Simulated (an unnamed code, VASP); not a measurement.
## TaAs: VASP beside the unnamed code

```xyz
4
Lattice="-1.7026 1.7026 5.7545 1.7026 -1.7026 5.7545 1.7026 1.7026 -5.7545" Properties=species:S:1:pos:R:3 pbc="T T T"
Ta    1.7026    0.0000    5.7580
Ta    0.0000    0.0000    8.6353
As    1.7026    0.0000    0.9471
As    0.0000    0.0000    3.8244
```

Alike in both runs: functional LDA; k mesh 18 × 18 × 18; occupations gaussian, width 0.1 eV; no spin polarisation.

The unnamed code relaxed the structure, and its values are those at the end. VASP's run is a single point on that final structure, the one shown.

|  | VASP | unnamed code |
| --- | --- | --- |
| version | VASP 6.6.1 | unnamed code |
| potentials or method | VASP PAW LDA potentials, release 64 (Ta_sv_GW, As_d) | scalar-relativistic, plane waves, PAW |
| plane-wave cutoff (eV) | 510 | 420 |
| valence electrons in the cell | 56 | 56 |

VASP gave:

- gap on the k mesh at the Fermi level (eV): none
- pressure (GPa): 0.3
- rms of the force components (eV/Å): 0.003

Problem. What did the unnamed code give for the same quantities?

Solution. gap on the k mesh at the Fermi level (eV): none; pressure (GPa): 0.0; rms of the force components (eV/Å): 0.001.

LDA's correlation is that of Perdew and Zunger in VASP and of Perdew and Wang (1992) in the unnamed code. A gap of «none» marks a metal or a gap that the smearing closes.

Neither program's run includes spin-orbit coupling.

Time and hardware:

- unnamed code: 174 s of wall time on 4 threads of an Arm Neoverse V1, started by `dft run input.yaml --threads 4 --pin off --max-ram 10240MiB --backend cpu --events-out ev --progress --plain --runs-dir out`.

Each time is that of a single run on a shared host, so it is rough. The unnamed code's time covers its whole relaxation, of 6 steps. The unnamed code was a development build.
